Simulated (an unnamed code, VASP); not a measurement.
## One calculation of SiNi, two programs

File INCAR:

```
  PREC = Accurate
  ENCUT = 690
  EDIFF = 1E-6
  ISMEAR = 0
  SIGMA = 0.15
  LREAL = False
  LASPH = True
  NELM = 120
  ALGO = Normal
  ISIF = 2
  LWAVE = False
  LCHARG = False
  GGA = PE
  NBANDS = 30
  GGA_COMPAT = False
```

File KPOINTS:

```
regular mesh
0
Gamma
  12 10 8
```

File POSCAR:

```
SiNi
1.0
    3.0552835571      0.0000000000      0.0000000000
    0.0000000000      3.2583147393      0.0000000000
    0.0000000000      0.0000000000      4.7093899656
Si Ni
2 2
Direct
    0.5000000000      0.5000000000      0.8431827246
    0.0000000000      0.0000000000      0.1568172754
    0.5000000000      0.5000000000      0.3423059810
    0.0000000000      0.0000000000      0.6576940190
```

Input for the unnamed code:

```yaml
crystal:
  lattice:
    - [3.0552835571, 0.0, 0.0]
    - [0.0, 3.2583147393, 0.0]
    - [0.0, 0.0, 4.7093899656]
  atoms:
    - { symbol: Si, position: [0.5, 0.5, 0.8431827246] }
    - { symbol: Si, position: [0.0, 0.0, 0.1568172754] }
    - { symbol: Ni, position: [0.5, 0.5, 0.342305981] }
    - { symbol: Ni, position: [0.0, 0.0, 0.657694019] }
basis:
  ecutwfc: 420
kpoints:
  mp_grid: { grid: [12, 10, 8] }
hamiltonian:
  xc: pbe
scf:
  occupations: { method: gaussian, width: 0.15 }
output:
  forces: true
  stress: true
  eigenvalues: true
  write_density: true
  write_potential: true
  elf: true
  volumetric_format: npy
```

Alike in both runs: task single point; functional PBE; k mesh 12 × 10 × 8; occupations gaussian, width 0.15 eV; no spin polarisation.

|  | VASP | unnamed code |
| --- | --- | --- |
| version | VASP 6.6.1 | unnamed code |
| potentials or method | VASP PAW PBE potentials, release 64 (Si, Ni_sv_GW) | scalar-relativistic, plane waves, PAW |
| plane-wave cutoff (eV) | 690 | 420 |
| valence electrons in the cell | 44 | 44 |

VASP gave:

| Property | Result |
| --- | --- |
| gap on the k mesh at the Fermi level (eV) | none |
| pressure (GPa) | -0.6 |
| traceless stress, the component that is largest in VASP (GPa) | -0.61 |

Problem. Which values does the unnamed code return?

Solution. gap on the k mesh at the Fermi level (eV): none; pressure (GPa): 0.0; traceless stress, the component that is largest in VASP (GPa): -0.61.

A gap of «none» marks a metal or a gap that the smearing closes. With one functional, cell and mesh, what is left measures potentials, basis and numerics.

Run times:

- unnamed code: 9.2 s of wall time on 2 threads of an Arm Neoverse V1, started by `dft run input.yaml --threads 2 --pin off --max-ram 5120MiB --backend cpu --events-out ev --progress --plain --runs-dir out`.

Each run was timed once on a host shared with other jobs, which can slow it. A time includes anything else that the run computed. The unnamed code was a development build.
